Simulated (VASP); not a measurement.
Input of a VASP 6.6.1 run:

The input INCAR:

```
PREC = Accurate
ENCUT = 500
EDIFF = 1E-6
ISMEAR = 0
SIGMA = 0.2
LREAL = F
LASPH = T
NELM = 120
ALGO = Normal
ISIF = 2
LWAVE = F
LCHARG = F
GGA = PE
NBANDS = 24
GGA_COMPAT = F
```

KPOINTS

```
regular mesh
0
Gamma
  4 4 4
```

Contents of POSCAR:

```
BiTe3
1.0
   -3.2459693822      3.2459693822      3.2459693822
    3.2459693822     -3.2459693822      3.2459693822
    3.2459693822      3.2459693822     -3.2459693822
Bi Te
1 3
Direct
    0.0000000000      0.0000000000      0.0000000000
    0.0000000000      0.5000000000      0.5000000000
    0.5000000000      0.0000000000      0.5000000000
    0.5000000000      0.5000000000      0.0000000000
```

Potentials or basis: VASP PAW PBE potentials, release 64 (Bi_d, Te).

Launch:

```sh
$ cat potpaw_PBE.64/Bi_d/POTCAR potpaw_PBE.64/Te/POTCAR > POTCAR
$ mpirun -np 1 vasp_std > vasp.out
```

Question: Estimate the band gap on the k mesh.

Answer: Zero (an odd number of electrons rules out a gap without spin polarisation).

Question: Predict the pressure.

Answer: -0.6 GPa.

Caveat: spin-orbit coupling is left out, which moves the levels of the heavy elements; an odd number of electrons without spin polarisation forces a metal; a magnetic or distorted state may lie lower.

The PBE single point behind this (4 atoms in its input) took 22 s of wall time on one MPI rank of Intel Xeon 8481C. The host was shared with other jobs.
